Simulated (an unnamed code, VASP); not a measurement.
## One calculation of P, two programs

```xyz
4
Lattice="5.7323 0.0000 0.0000 0.0000 5.7323 0.0000 0.0000 0.0000 2.3997" Properties=species:S:1:pos:R:3 pbc="T T T"
P     3.9998    0.0000    0.0000
P     1.7325    0.0000    0.0000
P     0.0000    3.9998    0.0000
P     0.0000    1.7325    0.0000
```

Alike in both runs: task relaxation of cell and atoms; functional PBE; k mesh 8 × 8 × 20; occupations gaussian, width 0.1 eV; no spin polarisation.

|  | VASP | unnamed code |
| --- | --- | --- |
| version | VASP 6.6.1 | unnamed code |
| potentials or method | VASP PAW PBE potentials, release 64 (P) | scalar-relativistic, plane waves, PAW |
| plane-wave cutoff (eV) | 600 | 420 |
| valence electrons in the cell | 20 | 20 |

|  | VASP | unnamed code | unnamed code less VASP |
| --- | --- | --- | --- |
| gap on the k mesh at the Fermi level, each at its own relaxed structure (eV) | none | none | - |
| relaxed volume (Å³/atom) | 19.80 | 19.86 | +0.066 |
| relaxed length of the cell vector where the two differ most in proportion (Å) | 2.400 | 2.403 | +0.0030 |

A gap of «none» marks a metal or a gap that the smearing closes.

Run times:

|  | VASP | unnamed code |
| --- | --- | --- |
| wall time | not given | 149 s |
| run on | 1 core | 1 thread |
| processor | Intel Xeon Platinum 8488C (Sapphire Rapids) | Intel Xeon at 2.5 GHz (Skylake/Cascade Lake) |
| launch command | `mpirun -np 1 vasp_std > vasp.out` | `dft run input.yaml --threads 1 --pin off --max-ram 2560MiB --backend cpu --events-out ev --progress --plain --runs-dir out` |

Each run was timed once on a shared host, so it is rough. The unnamed code's time covers its whole relaxation, of 6 steps. The unnamed code was a development build.
